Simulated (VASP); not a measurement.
A run of VASP 6.6.1:

The input POSCAR:

```
B3W
1.0
    0.0000000000      2.7253419737      2.7253419737
    2.7253419737      0.0000000000      2.7253419737
    2.7253419737      2.7253419737      0.0000000000
B W
3 1
Direct
    0.5000000000      0.5000000000      0.5000000000
    0.2500000000      0.2500000000      0.2500000000
    0.7500000000      0.7500000000      0.7500000000
    0.0000000000      0.0000000000      0.0000000000
```

The input INCAR.step1:

```
SYSTEM = B3W
ALGO     = Normal         ! electronic algorithm
EDIFF    = 1E-5           ! SCF threshold, eV
EDIFFG   = -0.005         ! ionic threshold
ENCUT    = 550            ! plane-wave cutoff, eV
GGA      = PE             ! functional
GGA_COMPAT= .False.      
IBRION   = 2              ! ionic algorithm
ISIF     = 3              ! what is computed and relaxed
ISMEAR   = 0              ! smearing method
LASPH    = .True.         ! aspherical terms in the spheres
LCHARG   = .False.        ! write CHGCAR
LREAL    = .False.        ! projectors in reciprocal space
LWAVE    = .True.         ! write WAVECAR
NELM     = 120            ! most SCF steps
NELMIN   = 4            
NSW      = 100            ! ionic steps
PREC     = Accurate       ! precision mode
SIGMA    = 0.1            ! smearing width, eV
```

The input INCAR.step2:

```
SYSTEM = B3W
ALGO     = Normal         ! electronic algorithm
EDIFF    = 1E-7           ! SCF threshold, eV
EDIFFG   = -0.04          ! ionic threshold
ENCUT    = 550            ! plane-wave cutoff, eV
GGA_COMPAT= .False.      
IBRION   = 2              ! ionic algorithm
ISIF     = 3              ! what is computed and relaxed
ISMEAR   = 0              ! smearing method
ISTART   = 1            
LASPH    = .True.         ! aspherical terms in the spheres
LCHARG   = .False.        ! write CHGCAR
LMIXTAU  = .True.       
LREAL    = .False.        ! projectors in reciprocal space
LWAVE    = .False.        ! write WAVECAR
METAGGA  = R2SCAN         ! meta-GGA
NELM     = 120            ! most SCF steps
NELMIN   = 4            
NSW      = 90             ! ionic steps
PREC     = Accurate       ! precision mode
SIGMA    = 0.1            ! smearing width, eV
```

Contents of KPOINTS:

```
k-points
0
Gamma
  6 6 6
  0 0 0
```

Potentials or basis: VASP PAW PBE potentials, release 64 (B, W_sv).

Command:

```sh
$ cat potpaw_PBE.64/B/POTCAR potpaw_PBE.64/W_sv/POTCAR > POTCAR
$ cp INCAR.step1 INCAR
$ mpirun -np 1 vasp_std > vasp.out
$ cp INCAR.step2 INCAR
$ mpirun -np 1 vasp_std > vasp.out
```

Hardware: 1 thread of Intel Xeon 8481C (shared host).

Task: How long does it take, and how much memory?

Result: Run time: 4.5 min on 1 thread of Intel Xeon 8481C (shared host), peak memory 0.19 GiB. Counts: k points 16, ion steps 3.
